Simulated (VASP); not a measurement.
# GaSb (F-43m) in VASP: relaxation of cell and atoms with LDA

Aim: the relaxation of cell and atoms of GaSb with LDA.

Program: VASP 6.6.1. These are calculated values, not measurements. Logs are shortened: lines on timing, memory, paths and dates and some standing lists are left out, and cuts for length are marked.

**1. The cell of the first run**

It takes space group F-43m (No. 216, cubic). The conventional cell has a = 6.118 Å, b = 6.118 Å, c = 6.118 Å, α = 90.00°, β = 90.00°, γ = 90.00°. Within 3.5 Å of Ga (site symmetry -43m) lie 4 Sb at 2.65 Å. Sb (site symmetry -43m) has 4 Ga at 2.65 Å within 3.5 Å.

**2. Relaxation of cell and atoms, LDA**

File INCAR:

```
SYSTEM = GaSb
PREC = Accurate
ENCUT = 600
EDIFF = 1E-7
ISMEAR = -1
SIGMA = 0.1
LREAL = .False.
LASPH = .True.
NELM = 60
ALGO = Normal
ISIF = 3
LWAVE = .False.
LCHARG = .False.
IBRION = 2
NSW = 100
EDIFFG = -0.002
```

File KPOINTS:

```
regular mesh
0
Gamma
  14 14 14
  0 0 0
```

File POSCAR:

```
GaSb
1.0
    0.0000000000      3.0590000000      3.0590000000
    3.0590000000      0.0000000000      3.0590000000
    3.0590000000      3.0590000000      0.0000000000
Ga Sb
1 1
Direct
    0.0000000000      0.0000000000      0.0000000000
    0.7500000000      0.7500000000      0.7500000000
```

Potentials or basis: VASP PAW LDA potentials, release 64 (Ga_d, Sb).

Command:

```bash
> cat potpaw_LDA.64/Ga_d/POTCAR potpaw_LDA.64/Sb/POTCAR > POTCAR
> mpirun -np 1 vasp_std > vasp.out
```

OUTCAR:

```text
SYSTEM = GaSb
   PREC = Accurate
   ENCUT = 600
   EDIFF = 1E-7
   ISMEAR = -1
   LREAL = .False.
   LASPH = .True.
   NELM = 60
   ISIF = 3
   IBRION = 2
   NSW = 100
   EDIFFG = -0.002

 ion  position               nearest neighbor table
   1  0.000  0.000  0.000-   2 2.65   2 2.65   2 2.65   2 2.65
   2  0.750  0.750  0.750-   1 2.65   1 2.65   1 2.65   1 2.65

  LATTYP: Found a face centered cubic cell.
 ALAT       =     6.1180000000

  Lattice vectors:

 A1 = (   0.0000000000,   3.0590000000,   3.0590000000)
 A2 = (   3.0590000000,   0.0000000000,   3.0590000000)
 A3 = (   3.0590000000,   3.0590000000,   0.0000000000)

Analysis of symmetry for initial positions (statically):
=====================================================================
 Subroutine PRICEL returns:
 Original cell was already a primitive cell.

 Routine SETGRP: Setting up the symmetry group for a
 face centered cubic supercell.

 Subroutine GETGRP returns: Found 24 space group operations
 (whereof 24 operations were pure point group operations)
 out of a pool of 48 trial point group operations.

The static configuration has the point symmetry T_d .

Analysis of symmetry for dynamics (positions and initial velocities):
=====================================================================
 Subroutine PRICEL returns:
 Original cell was already a primitive cell.

 Routine SETGRP: Setting up the symmetry group for a
 face centered cubic supercell.

 Subroutine GETGRP returns: Found 24 space group operations
 (whereof 24 operations were pure point group operations)
 out of a pool of 48 trial point group operations.

The dynamic configuration has the point symmetry T_d .

 Subroutine INISYM returns: Found 24 space group operations
 (whereof 24 operations are pure point group operations),
 and found     1 'primitive' translations

----------------------------------------------------------------------------------------

                                     Primitive cell

  volume of cell :      57.2491

  direct lattice vectors                    reciprocal lattice vectors
     0.000000000  3.059000000  3.059000000    -0.163452109  0.163452109  0.163452109
     3.059000000  0.000000000  3.059000000     0.163452109 -0.163452109  0.163452109
     3.059000000  3.059000000  0.000000000     0.163452109  0.163452109 -0.163452109

  length of vectors
     4.326079287  4.326079287  4.326079287     0.283107357  0.283107357  0.283107357

  position of ions in fractional coordinates (direct lattice)
     0.000000000  0.000000000  0.000000000
     0.750000000  0.750000000  0.750000000

  ion indices of the primitive-cell ions
   primitive index   ion index
                 1           1
                 2           2

----------------------------------------------------------------------------------------

 KPOINTS: regular mesh

Automatic generation of k-mesh.
 Grid dimensions read from file:
 generate k-points for:   14   14   14

 Generating k-lattice:

  Cartesian coordinates                     Fractional coordinates (reciprocal lattice)
    -0.011675151  0.011675151  0.011675151     0.071428571  0.000000000  0.000000000
     0.011675151 -0.011675151  0.011675151     0.000000000  0.071428571  0.000000000
     0.011675151  0.011675151 -0.011675151     0.000000000  0.000000000  0.071428571

  Length of vectors
     0.020221954  0.020221954  0.020221954

  Shift w.r.t. Gamma in fractional coordinates (k-lattice)
     0.000000000  0.000000000  0.000000000

 Subroutine IBZKPT returns following result:
 ===========================================

 Found    104 irreducible k-points:

 Following reciprocal coordinates:
            Coordinates               Weight
  0.000000  0.000000  0.000000      1.000000
  0.071429  0.000000  0.000000      8.000000
  0.142857  0.000000  0.000000      8.000000
  0.214286  0.000000  0.000000      8.000000
  0.285714  0.000000  0.000000      8.000000
  0.357143  0.000000  0.000000      8.000000
[... 16 lines left out ...]
  0.214286  0.142857  0.000000     24.000000
  0.285714  0.142857  0.000000     24.000000
 [... further k-points ...]
   k-points           NKPTS =    104   k-points in BZ     NKDIM =    104   number of bands    NBANDS=     13
   number of dos      NEDOS =    301   number of ions     NIONS =      2
   total plane-waves  NPLWV =  46656
   dimension x,y,z NGX =    36 NGY =   36 NGZ =   36
   dimension x,y,z NGXF=    72 NGYF=   72 NGZF=   72
   ions per type =               1   1
   NGX,Y,Z   is equivalent  to a cutoff of  13.83, 13.83, 13.83 a.u.
   NGXF,Y,Z  is equivalent  to a cutoff of  27.67, 27.67, 27.67 a.u.
 SYSTEM =  GaSb
   PREC   = accura    normal or accurate (medium, high low for compatibility)
   ISTART =      0    job   : 0-new  1-cont  2-samecut
   ICHARG =      2    charge: 1-file 2-atom 10-const
   ISPIN  =      1    spin polarized calculation?
   LNONCOLLINEAR =      F non collinear calculations
   LSORBIT =      F    spin-orbit coupling
   LASPH  =      T    aspherical Exc in radial PAW
   ENCUT  =  600.0 eV  44.10 Ry    6.64 a.u.   8.64  8.64  8.64*2*pi/ulx,y,z
   NELM   =     60;   NELMIN=  2; NELMDL= -5     # of ELM steps
   EDIFF  = 0.1E-06   stopping-criterion for ELM
   LREAL  =      F    real-space projection
   EDIFFG = -.2E-02   stopping-criterion for IOM
   NSW    =    100    number of steps for IOM
   IBRION =      2    ionic relax: 0-MD 1-quasi-New 2-CG
   NFREE  =      1    steps in history (QN), initial steepest desc. (CG)
   ISIF   =      3    stress and relaxation
   ISYM   =      2    0-nonsym 1-usesym 2-fastsym
   POTIM  = 0.5000    time-step for ionic-motion
   TEBEG  =    0.0;   TEEND  =   0.0 temperature during run
   PSTRESS=    0.0 pullay stress
   NELECT =      18.0000    total number of electrons
   NUPDOWN=      -1.0000    fix difference up-down
   EMIN   =  10.00;   EMAX   =-10.00  energy-range for DOS
   EFERMI =   0.00;   METHOD = LEGACY
   ISMEAR =    -1;   SIGMA  =   0.10  broadening in eV -4-tet -1-fermi 0-gaus
   EFERMI_NEDOS =   21; number of points for ismear=-14 and -15
   IALGO  =     38    algorithm
   IMIX   =      4    mixing-type and parameters
     AMIX     =   0.40;   BMIX     =  1.00
     AMIX_MAG =   1.60;   BMIX_MAG =  1.00
  volume/ion in A,a.u.               =      28.62       193.17
  Fermi-wavevector in a.u.,A,eV,Ry     =   1.113208  2.103657 16.860766  1.239231
  Thomas-Fermi vector in A             =   2.249790
   LORBIT       =      0    0 simple, 1 ext, 2 COOP (PROOUT), +10 PAW based schemes
   GGA     = CA    functional components
   LHFCALC =     F    Hartree Fock is set to
   AEXX    =    0.0000 exact exchange contribution
   IVDW    =     0    specifies the selected vdW correction
   LEPSILON=     F    determine dielectric tensor
   LRPA    =     F    only Hartree local field effects (RPA)
 conjugate gradient relaxation of ions
 non-spin polarized calculation
  energy-cutoff  :      600.00
  volume of cell :       57.25
 maximum number of plane-waves:      1932
   NGX = 17   NGY = 17   NGZ = 17

--------------------------------------- Ionic step        1  -------------------------------------------

 number of electron      18.0000006 magnetization

 Free energy of the ion-electron system (eV)
  ---------------------------------------------------
  ext. energy  EPLUGINS =         0.00000000
  ---------------------------------------------------
  free energy    TOTEN  =        -8.66632700 eV

  energy without entropy =       -8.66461443  energy(sigma->0) =       -8.66547071

------------------------ aborting loop because EDIFF is reached ----------------------------------------

  FORCE on cell =-STRESS in cart. coord.  units (eV):
  Direction    XX          YY          ZZ          XY          YZ          ZX
  --------------------------------------------------------------------------------------
  -------------------------------------------------------------------------------------
  Total       -0.5669618     -0.5669618     -0.5669618      0.0000000      0.0000000      0.0000000
  in kB      -15.8670411    -15.8670411    -15.8670411      0.0000000      0.0000000      0.0000000
  external PRESSURE =     -15.8670411 kB  Pullay stress =       0.0000000 kB
[... 57 lines left out ...]
  energy  without entropy=       -8.6725546966  energy(sigma->0) =       -8.67319206

--------------------------------------- Ionic step        3  -------------------------------------------

 number of electron      18.0000005 magnetization

 Free energy of the ion-electron system (eV)
  ---------------------------------------------------
  ext. energy  EPLUGINS =         0.00000000
  ---------------------------------------------------
  free energy    TOTEN  =        -8.67498926 eV

  energy without entropy =       -8.67360802  energy(sigma->0) =       -8.67429864

 E-fermi :   5.1770     XC(G=0):  -9.5282

 val. band max:        5.0877627927   @ k =   0.0000   0.0000   0.0000
 cond. band min:       5.3574956870   @ k =   0.5000   0.0000   0.0000
 fundamental gap:      0.2697328943
 Fermi energy:         5.1770490382

 k-point     1 :       0.0000    0.0000    0.0000
  band No.  band energies     occupation
      1     -10.2103      2.00000
      2     -10.2103      2.00000
      3     -10.2103      2.00000
      4     -10.1562      2.00000
      5     -10.1562      2.00000
      6      -6.7361      2.00000
      7       4.9947      1.72190
      8       4.9947      1.72190
      9       4.9947      1.72190
     10       5.0878      1.41896
     11       7.7367      0.00000
     12       7.7367      0.00000
     13       7.7367      0.00000
[... 353 lines left out ...]
 k-point    24 :       0.2857    0.1429    0.0000
  band No.  band energies     occupation
      1     -10.2317      2.00000
      2     -10.2009      2.00000
      3     -10.1999      2.00000
      4     -10.1599      2.00000
      5     -10.1550      2.00000
      6      -5.9662      2.00000
      7       0.8606      2.00000
      8       3.4395      2.00000
      9       3.5942      2.00000
     10       6.7936      0.00000
     11       7.8507      0.00000
     12       9.6670      0.00000
     13       9.7160      0.00000

 [... further k-points ...]
[... 5 lines left out ...]
  --------------------------------------------------------------------------------------
  -------------------------------------------------------------------------------------
  Total       -0.0009543     -0.0009543     -0.0009543      0.0000000      0.0000000     -0.0000000
  in kB       -0.0275284     -0.0275284     -0.0275284      0.0000000      0.0000000     -0.0000000
  external PRESSURE =      -0.0275284 kB  Pullay stress =       0.0000000 kB
[... 17 lines left out ...]
  FREE ENERGIE OF THE ION-ELECTRON SYSTEM (eV)
  ---------------------------------------------------
  free  energy   TOTEN  =        -8.6749892625 eV

  energy  without entropy=       -8.6736080212  energy(sigma->0) =       -8.67429864

 reached required accuracy - stopping structural energy minimisation
```

Run time: 95 s. Hardware: 1 thread of Intel Xeon Platinum 8559C (Emerald Rapids), shared host; peak memory 0.25 GiB.

What came out:

```
Free energy                           : -8.6750 eV
Relaxed volume                        : 27.77 Å³/atom
Relaxed cell                          : a = 4.283 Å, b = 4.283 Å, c = 4.283 Å, α = 60.00°, β = 60.00°, γ = 60.00°
Space group after relaxing (to 0.1 Å) : F-43m (No. 216)
Energy gained by relaxing             : 4.3 meV/atom
Ionic steps                           : 3
Pressure after relaxing               : 0.0 GPa
Band gap on the k mesh                : 0.09 eV
```

The path:
```
step  energy change (eV)  largest force (eV/Å)  pressure (GPa)  volume (Å³)
   1              0.0000                0.0000           -1.59        57.25
   2             -0.0075                0.0000            0.63        54.93
   3             -0.0087                0.0000            0.00        55.54
```

Final structure:
```xyz
2
Lattice="0.0000 3.0282 3.0282 3.0282 0.0000 3.0282 3.0282 3.0282 0.0000" Properties=species:S:1:pos:R:3 pbc="T T T"
Ga    0.0000    0.0000    0.0000
Sb    4.5424    4.5424    4.5424
```

Levels at points of the mesh, in eV from the valence-band top:
| k point | band 7 | band 8 | band 9 | band 10 | band 11 | band 12 |
| --- | --- | --- | --- | --- | --- | --- |
| (0.00, 0.00, 0.00) | 0.00 | 0.00 | 0.00 | 0.09 | 2.74 | 2.74 |
| (0.50, 0.00, 0.00) | -6.56 | -1.20 | -1.20 | 0.36 | 3.72 | 3.72 |
| (0.50, 0.50, 0.00) | -6.99 | -2.68 | -2.68 | 0.80 | 1.11 | 8.77 |

Caveat: the smearing spreads over this small gap; semilocal functionals underestimate gaps, and a narrow one can read as zero; spin-orbit coupling is left out, which moves the levels of the heavy elements. LDA usually gives volumes a few per cent too small.

The gap in the log of VASP goes by the Fermi energy; the results here count the filled bands.